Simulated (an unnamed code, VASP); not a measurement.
SnSe: VASP beside the unnamed code

The input POSCAR:

```
SnSe
1.0
    0.0000000000      2.9480186153      2.9480186153
    2.9480186153      0.0000000000      2.9480186153
    2.9480186153      2.9480186153      0.0000000000
Sn Se
1 1
Direct
    0.0000000000      0.0000000000      0.0000000000
    0.5000000000      0.5000000000      0.5000000000
```

Contents of INCAR.step1:

```
  PREC = Accurate
  ENCUT = 520
  ISMEAR = -1
  SIGMA = 0.1
  LREAL = False
  LASPH = True
  NELM = 100
  NBANDS = 17
  GGA = PE
  ALGO = Normal
  EDIFF = 1E-4
  LWAVE = True
  LCHARG = False
```

INCAR.step2

```
  PREC = Accurate
  ENCUT = 520
  EDIFF = 1E-6
  ISMEAR = -1
  SIGMA = 0.1
  LREAL = False
  LASPH = True
  NELM = 100
  ALGO = Normal
  ISIF = 2
  LWAVE = False
  LCHARG = False
  METAGGA = R2SCAN
  LMIXTAU = True
  NBANDS = 17
  ISTART = 1
```

File KPOINTS:

```
Automatic mesh
0
Gamma
  12 12 12
```

Input for the unnamed code:

```yaml
crystal:
  lattice:
    - [0.0, 2.9480186153, 2.9480186153]
    - [2.9480186153, 0.0, 2.9480186153]
    - [2.9480186153, 2.9480186153, 0.0]
  atoms:
    - { symbol: Sn, position: [0.0, 0.0, 0.0] }
    - { symbol: Se, position: [0.5, 0.5, 0.5] }
kpoints:
  mp_grid: { grid: [12, 12, 12] }
scf:
  occupations: { method: fermi_dirac, width: 0.1 }
hamiltonian:
  xc: r2scan
  pseudopotentials: { kind: paw }
output:
  forces: true
  stress: true
  eigenvalues: true
  populations: true
```

Change from the starting cell: volume scaled by 0.94, PAW files.

Alike in both runs: task single point; functional r2SCAN; k mesh 12 × 12 × 12; occupations fermi-dirac, width 0.1 eV; no spin polarisation.

|  | VASP | unnamed code |
| --- | --- | --- |
| version | VASP 6.6.1 | unnamed code |
| potentials or method | VASP PAW PBE potentials, release 64 (Sn_d, Se) | PAW with the unnamed code's default frozen-core files, scalar-relativistic |
| plane-wave cutoff (eV) | 520 | 500 |
| valence electrons in the cell | 20 | 30 |

|  | VASP | unnamed code | unnamed code less VASP |
| --- | --- | --- | --- |
| pressure (GPa) | 3.8 | 3.8 | -0.02 |

VASP's potentials were made for PBE, not for r2SCAN. The functional is the same, so the differences come from potentials, cutoffs and numerics. VASP's potentials hold 20 valence electrons a cell and the unnamed code's 30, so a difference there can come from the potentials and not from the codes.

How long it took:

|  | VASP | unnamed code |
| --- | --- | --- |
| wall time | not given | 5.4 s |
| run on | 1 core | 1 thread |
| processor | Intel Xeon 6975P-C (Granite Rapids) | Intel Xeon 6975P-C (Granite Rapids) |
| launch command | `mpirun -np 1 vasp_std > vasp.out` | `dft run input.yaml --threads 1 --pin off --max-ram 2048MiB --backend cpu --events-out ev --progress --plain --runs-dir out` |

Each run was timed once on a shared host, so it is rough. A time includes anything else that the run computed. The unnamed code was a development build. These times show the scale of the cost.
